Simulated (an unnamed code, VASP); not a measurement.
## Two plane-wave programs on HCl

```
H Cl
1.0
     0.00000    2.67500    2.85500
     2.73506    0.00000    2.85500
     2.73506    2.67500    0.00000
H Cl
1 1
Direct
  0.00000 0.00000 0.00000
  0.50000 0.50000 0.50000
```

Change from the starting cell: strain +0.0875 x Voigt [1, 0, 0, 0, 0, 0], atoms carried along.

Alike in both runs: task single point; functional PBEsol; k mesh 16 × 16 × 16; occupations gaussian, width 0.15 eV; no spin polarisation.

|  | VASP | unnamed code |
| --- | --- | --- |
| version | VASP 6.6.1 | unnamed code |
| potentials or method | VASP PAW PBE potentials, release 64 (H, Cl) | scalar-relativistic, plane waves, PAW |
| plane-wave cutoff (eV) | 520 | 420 |
| valence electrons in the cell | 8 | 8 |

|  | VASP | unnamed code | unnamed code less VASP |
| --- | --- | --- | --- |
| gap on the k mesh at the Fermi level (eV) | none | none | - |
| pressure (GPa) | -10.2 | -10.2 | +0.06 |
| traceless stress, the component that is largest in VASP (GPa) | 2.52 | 2.52 | -0.008 |

VASP's potentials were made for PBE, not for PBEsol. A gap of «none» marks a metal or a gap that the smearing closes. With one functional, cell and mesh, what is left measures potentials, basis and numerics.

Cost of the runs:

|  | VASP | unnamed code |
| --- | --- | --- |
| wall time | not given | 16 s |
| run on | 1 core | 1 thread |
| processor | Intel Xeon Platinum 8259CL (Skylake/Cascade Lake) | Arm Neoverse V1 |
| launch command | `mpirun -np 1 vasp_std > vasp.out` | `dft run input.yaml --threads 1 --pin off --max-ram 2560MiB --backend cpu --events-out ev --progress --plain --runs-dir out` |

Each run was timed once on a shared host, so it is rough. A time includes anything else that the run computed. The unnamed code was a development build.
